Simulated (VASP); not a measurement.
A run of VASP 6.6.1 is set up as follows.

File INCAR:

```
SYSTEM = CuO
PREC = Accurate ; ENCUT = 820
EDIFF = 1E-6 ; ISMEAR = -1
SIGMA = 0.05 ; LREAL = .FALSE.
LASPH = .TRUE. ; NELM = 120
ALGO = Normal ; ISIF = 2
LWAVE = .FALSE. ; LCHARG = .TRUE.
GGA = CA ; LELF = .TRUE.
LVHAR = .TRUE. ; NBANDS = 33
GGA_COMPAT = .FALSE.
```

KPOINTS

```
Automatic mesh
0
G
  9 9 5
  0 0 0
```

File POSCAR:

```
CuO
1.0
    2.0171679519     -2.1818894341      0.0000000000
    2.0171679519      2.1818894341      0.0000000000
    0.0000000000      0.0000000000      5.2237769386
Cu O
2 2
Direct
    0.5000000000      0.0000000000      0.0000000000
    0.0000000000      0.5000000000      0.5000000000
    0.5000000000      0.5000000000      0.2500000000
    0.5000000000      0.5000000000      0.7500000000
```

Potentials or basis: VASP PAW LDA potentials, release 64 (Cu_sv_GW, O).

The run is started by

```console
$ cat potpaw_LDA.64/Cu_sv_GW/POTCAR potpaw_LDA.64/O/POTCAR > POTCAR
$ mpirun -np 1 vasp_std > vasp.out
```

(1) Predict the pressure.

(2) What does it give for the band gap on the k mesh?

Answers

(1) -17.3 GPa.

(2) zero (bands 25 and 26 overlap by 0.84 eV).

Caveat: the stress differs along the axes, from -21 to -14 GPa; semilocal functionals often make such compounds metallic where correlation or magnetic order opens a gap, which also shifts bond lengths.

The LDA single point behind this (4 atoms in its input) took 3.4 min on one MPI rank of Intel Xeon Platinum 8259CL (Skylake/Cascade Lake). The host was shared with other jobs.
